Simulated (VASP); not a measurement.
**HfSi: single point with r2SCAN**

The system is HfSi.

```
Hf Si
1.0
     3.24948    0.00000    0.00000
     0.00000    3.24948    0.00000
     0.00000    0.00000    3.24948
Hf Si
1 1
Direct
  0.00000 0.00000 0.00000
  0.50000 0.50000 0.50000
```

* Program: VASP 6.6.1
* Task: single point
* Functional: r2SCAN
* Potentials or basis: VASP PAW PBE potentials, release 64 (Hf_pv, Si)
* Cutoff: 550 eV
* k mesh: 10 × 10 × 10
* Occupations: gaussian, width 0.05 eV
* Spin: no spin polarisation
* Dipole correction: no
* Further INCAR settings: ALGO = Normal; EDIFF = 1e-06; NBANDS = 14

```yaml
Pressure: 2.5 GPa
Band_gap_on_the_k_mesh: zero (bands 7 and 8 overlap by 2.50 eV)
```

Levels at points of the mesh, in eV from the Fermi level:
| k point | band 5 | band 6 | band 7 | band 8 | band 9 | band 10 |
| --- | --- | --- | --- | --- | --- | --- |
| (0.00, 0.00, 0.00) | -2.08 | -2.08 | 2.02 | 2.02 | 2.02 | 4.06 |
| (0.50, 0.00, 0.00) | -7.11 | -0.63 | -0.49 | -0.49 | 4.74 | 5.31 |
| (0.50, 0.50, 0.00) | -3.44 | -3.44 | -2.30 | 1.55 | 1.55 | 4.29 |
| (0.50, 0.50, 0.50) | -5.04 | -5.04 | -4.54 | 3.41 | 3.41 | 3.41 |

Run time: 58 s on 1 thread of Intel Xeon 8481C, on a shared host, peak memory 0.18 GiB.

Caveat: the PAW data sets were made with another functional, which shifts forces and pressure a little; spin-orbit coupling is left out, which moves the levels of the heavy elements.
